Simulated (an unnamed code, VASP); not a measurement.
# BN in VASP and in the unnamed code

File POSCAR:

```
BN
1.0
    2.4913353474      0.0000000000      0.0000000000
   -1.2456676737      2.1575597002      0.0000000000
    0.0000000000      0.0000000000      4.0010591824
B N
2 2
Direct
    0.0000000000      0.0000000000      0.0000000000
    0.0000000000      0.0000000000      0.5000000000
    0.3333333333      0.6666666667      0.2500000000
    0.6666666667      0.3333333333      0.7500000000
```

Contents of INCAR.step1:

```
PREC = Accurate
ENCUT = 520
EDIFF = 1E-5
ISMEAR = 0
SIGMA = 0.01
LREAL = False
LASPH = True
NELM = 100
ALGO = Normal
ISIF = 2
LWAVE = True
LCHARG = False
NBANDS = 16
GGA = PE
```

INCAR.step2

```
PREC = Accurate
ENCUT = 520
EDIFF = 1E-6
ISMEAR = 0
SIGMA = 0.01
LREAL = False
LASPH = True
NELM = 100
ALGO = Normal
ISIF = 2
LWAVE = False
LCHARG = False
GGA = PE
LHFCALC = True
HFSCREEN = 0.2079
PRECFOCK = Normal
NBANDS = 16
ISTART = 1
```

KPOINTS

```
Automatic mesh
0
Gamma
  9 9 4
```

Input for the unnamed code:

```yaml
crystal:
  lattice:
    - [2.4913353474, 0.0, 0.0]
    - [-1.2456676737, 2.1575597002, 0.0]
    - [0.0, 0.0, 4.0010591824]
  atoms:
    - { symbol: B, position: [0.0, 0.0, 0.0] }
    - { symbol: B, position: [0.0, 0.0, 0.5] }
    - { symbol: "N", position: [0.3333333333, 0.6666666667, 0.25] }
    - { symbol: "N", position: [0.6666666667, 0.3333333333, 0.75] }
kpoints:
  mp_grid: { grid: [9, 9, 4] }
  band_path:
    path:
      - [0.0, 0.0, 0.0]
      - [0.5, 0.0, 0.0]
      - [0.3333333333, 0.3333333333, 0.0]
      - [0.0, 0.0, 0.5]
      - [0.5, 0.0, 0.5]
      - [0.3333333333, 0.3333333333, 0.5]
      - [0.0, 0.179688, 0.0]
      - [0.25, 0.25, 0.1666666667]
    npoints: 1
hamiltonian:
  xc: hse06
scf:
  occupations: { method: fixed }
  n_extra_bands: 5
output:
  forces: true
  stress: true
  eigenvalues: true
```

Alike in both runs: task single point; functional HSE06; k mesh 9 × 9 × 4; no spin polarisation.

|  | VASP | unnamed code |
| --- | --- | --- |
| version | VASP 6.6.1 | unnamed code |
| potentials or method | VASP PAW PBE potentials, release 64 (B, N) | plane waves, PAW |
| plane-wave cutoff (eV) | 520 | 420 |
| occupations | gaussian, width 0.01 eV | fixed |
| valence electrons in the cell | 16 | 16 |

The unnamed code gave:

* gap on the k mesh at the Fermi level (eV): 2.64
* pressure (GPa): -7.8
* traceless stress, the component that is largest in VASP (GPa): 2.69

Task: Which values does VASP return?

Result: gap on the k mesh at the Fermi level (eV): 2.63; pressure (GPa): -7.7; traceless stress, the component that is largest in VASP (GPa): 2.57.

The unnamed code's warnings: stress exchange threshold loose, stress scf threshold loose.

How long it took:

|  | VASP | unnamed code |
| --- | --- | --- |
| wall time | not given | 15 s |
| run on | 1 core | 4 threads |
| processor | Intel Xeon Platinum 8259CL (Skylake/Cascade Lake) | Arm Neoverse V2 |
| launch command | `mpirun -np 1 vasp_std > vasp.out` | `dft run input.yaml --threads 4 --pin off --max-ram 7372MiB --backend cpu --events-out ev --progress --plain --runs-dir out` |

Each run was timed once on a shared host, so it is rough. A time includes anything else that the run computed. The unnamed code was a development build. These times show the scale of the cost.
